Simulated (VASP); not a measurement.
A run of VASP 6.6.1:

INCAR

```
PREC     = Accurate       # precision mode
ENCUT    = 600            # plane-wave cutoff, eV
EDIFF    = 1E-6           # SCF threshold, eV
ISMEAR   = 1              # smearing method
SIGMA    = 0.01           # smearing width, eV
LREAL    = F              # projectors in reciprocal space
LASPH    = T              # aspherical terms in the spheres
NELM     = 120            # most SCF steps
ALGO     = Normal         # electronic algorithm
ISIF     = 2              # what is computed and relaxed
LWAVE    = F              # write WAVECAR
LCHARG   = F              # write CHGCAR
NBANDS   = 33             # bands
GGA_COMPAT= F
```

File KPOINTS:

```
regular mesh
0
Gamma
  4 4 6
```

The input POSCAR:

```
TiO2
1.0
    4.5272356469      0.0000000000      0.0000000000
    0.0000000000      4.5272356469      0.0000000000
    0.0000000000      0.0000000000      2.9574000000
Ti O
2 4
Direct
    0.0000000000      0.0000000000      0.0000000000
    0.5000000000      0.5000000000      0.5000000000
    0.3043071215      0.3043071215      0.0000000000
    0.1956928785      0.8043071215      0.5000000000
    0.6956928785      0.6956928785      0.0000000000
    0.8043071215      0.1956928785      0.5000000000
```

Potentials or basis: VASP PAW LDA potentials, release 64 (Ti_sv, O).

The run is started by

```bash
$ cat potpaw_LDA.64/Ti_sv/POTCAR potpaw_LDA.64/O/POTCAR > POTCAR
$ mpirun -np 1 vasp_std > vasp.out
```

Hardware: 1 thread of Intel Xeon 8259CL (shared host).

Q: Estimate the wall time of this run.

A: Wall time 46 s on 1 thread of Intel Xeon 8259CL (shared host), peak memory 0.18 GiB. Counts: scf iterations 16, k points 24.
